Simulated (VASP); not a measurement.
Write the native input for VASP 6.6.1 that does the following.

```yaml
Task: single point
Functional: PBE
Potentials_or_basis: VASP PAW PBE potentials, release 64 (Ga_d, N)
Cutoff: 600 eV
k_mesh: 6 × 6 × 2
Occupations: gaussian, width 0.01 eV
Spin: no spin polarisation
Dipole_correction: no
Further_INCAR_settings: ALGO = Normal; EDIFF = 1e-06; NBANDS = 46
```

The structure of GaN lies in POSCAR:

```
GaN
1.0
    3.2115400000      0.0000000000      0.0000000000
   -1.6057700000      2.7812700000      0.0000000000
    0.0000000000      0.0000000000     10.3568400000
Ga N
4 4
Direct
    0.0000000000      0.0000000000      0.2858700000
    0.3333333333      0.6666666667      0.5373500000
    0.6666666667      0.3333333333      0.0373500000
    0.0000000000      0.0000000000      0.7858700000
    0.3333333333      0.6666666667      0.8437400000
    0.0000000000      0.0000000000      0.5930400000
    0.6666666667      0.3333333333      0.3437500000
    0.0000000000      0.0000000000      0.0930400000
```

The input as run:

INCAR

```
SYSTEM = GaN
PREC = Accurate ; ENCUT = 600
EDIFF = 1E-6 ; ISMEAR = 0
SIGMA = 0.01 ; LREAL = .FALSE.
LASPH = .TRUE. ; NELM = 120
ALGO = Normal ; ISIF = 2
LWAVE = .FALSE. ; LCHARG = .FALSE.
GGA = PE ; NBANDS = 46
GGA_COMPAT = .FALSE.
```

KPOINTS

```
regular mesh
0
G
  6 6 2
  0 0 0
```

Potentials or basis: VASP PAW PBE potentials, release 64 (Ga_d, N).

The run is started by

```sh
$ cat potpaw_PBE.64/Ga_d/POTCAR potpaw_PBE.64/N/POTCAR > POTCAR
$ mpirun -np 1 vasp_std > vasp.out
```

It gave:

| Property | Result |
| --- | --- |
| Pressure | -0.3 GPa |
| Largest force | 0.328 eV/Å |
| Band gap on the k mesh | 0.81 eV |

Caveat: the stress differs along the axes, from -3 to 5 GPa.

Wall time 110 s on 1 thread of Intel(R) Xeon(R) Processor (Emerald Rapids), on a shared host, peak memory 0.27 GiB.
